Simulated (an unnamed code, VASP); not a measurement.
## One calculation of SiO2, two programs

INCAR

```
SYSTEM = SiO2
PREC = Accurate ; ENCUT = 520
EDIFF = 1E-7 ; ISMEAR = 0
SIGMA = 0.05 ; LREAL = .FALSE.
LASPH = .TRUE. ; NELM = 100
ALGO = Normal ; ISIF = 2
LWAVE = .FALSE. ; LCHARG = .FALSE.
NBANDS = 25
```

Contents of KPOINTS:

```
Automatic mesh
0
G
  6 6 8
  0 0 0
```

File POSCAR:

```
SiO2
1.0
    4.1053000000      0.0000000000      0.0000000000
    0.0000000000      4.1053000000      0.0000000000
    0.0000000000      0.0000000000      2.6613102772
Si O
2 4
Direct
    0.5000000000      0.5000000000      0.5000000000
    0.0000000000      0.0000000000      0.0000000000
    0.6944252994      0.6944252994      0.0000000000
    0.1944252994      0.8055747006      0.5000000000
    0.3055747006      0.3055747006      0.0000000000
    0.8055747006      0.1944252994      0.5000000000
```

Input for the unnamed code:

```yaml
crystal:
  lattice:
    - [4.1053, 0.0, 0.0]
    - [0.0, 4.1053, 0.0]
    - [0.0, 0.0, 2.6613102772]
  atoms:
    - { symbol: Si, position: [0.5, 0.5, 0.5] }
    - { symbol: Si, position: [0.0, 0.0, 0.0] }
    - { symbol: O, position: [0.6944252994, 0.6944252994, 0.0] }
    - { symbol: O, position: [0.1944252994, 0.8055747006, 0.5] }
    - { symbol: O, position: [0.3055747006, 0.3055747006, 0.0] }
    - { symbol: O, position: [0.8055747006, 0.1944252994, 0.5] }
basis:
  ecutwfc: 520.0
kpoints:
  mp_grid: { grid: [6, 6, 8] }
hamiltonian:
  xc: lda
  pseudopotentials: { kind: paw, paw: { folder: soft_1 } }
scf:
  occupations: { method: gaussian, width: 0.05 }
output:
  forces: true
  stress: true
  eigenvalues: true
```

Alike in both runs: task single point; functional LDA; k mesh 6 × 6 × 8; occupations gaussian, width 0.05 eV; no spin polarisation.

```csv
,VASP,unnamed code
version,VASP 6.6.1,unnamed code
potentials or method,"VASP PAW LDA potentials, release 64 (Si, O), cutoff 520 eV","scalar-relativistic, plane waves, PAW"
valence electrons in the cell,32,32
```

VASP gave:

```
gap on the k mesh at the Fermi level (eV)                     : 6.22
least direct gap on the mesh (eV)                             : 6.22
pressure (GPa)                                                : 9.2
traceless stress, the component that is largest in VASP (GPa) : -2.29
rms of the force components (eV/Å)                            : 0.116
```

Task: Which values does the unnamed code return?

Result: gap on the k mesh at the Fermi level (eV): 6.21; least direct gap on the mesh (eV): 6.21; pressure (GPa): 8.0; traceless stress, the component that is largest in VASP (GPa): -2.93; rms of the force components (eV/Å): 0.102.

LDA's correlation is that of Perdew and Zunger in VASP and of Perdew and Wang (1992) in the unnamed code. Atom by atom the forces differ by 0.014 eV/Å (rms over components).

Cost of the runs:

|  | unnamed code | VASP |
| --- | --- | --- |
| wall time | 3.8 s | not given |
| run on | 2 threads | 1 core |
| processor | Arm Neoverse N1 | AMD EPYC 7R13 |
| launch command | `dft run input.yaml --threads 2 --pin off --max-ram 4096MiB --backend cpu --events-out ev --progress --plain --runs-dir out` | `mpirun -np 1 vasp_std > vasp.out` |

Each time is that of a single run on a host shared with other jobs, which can slow it. A run may also have computed things that aren't shown. The unnamed code was a development build.
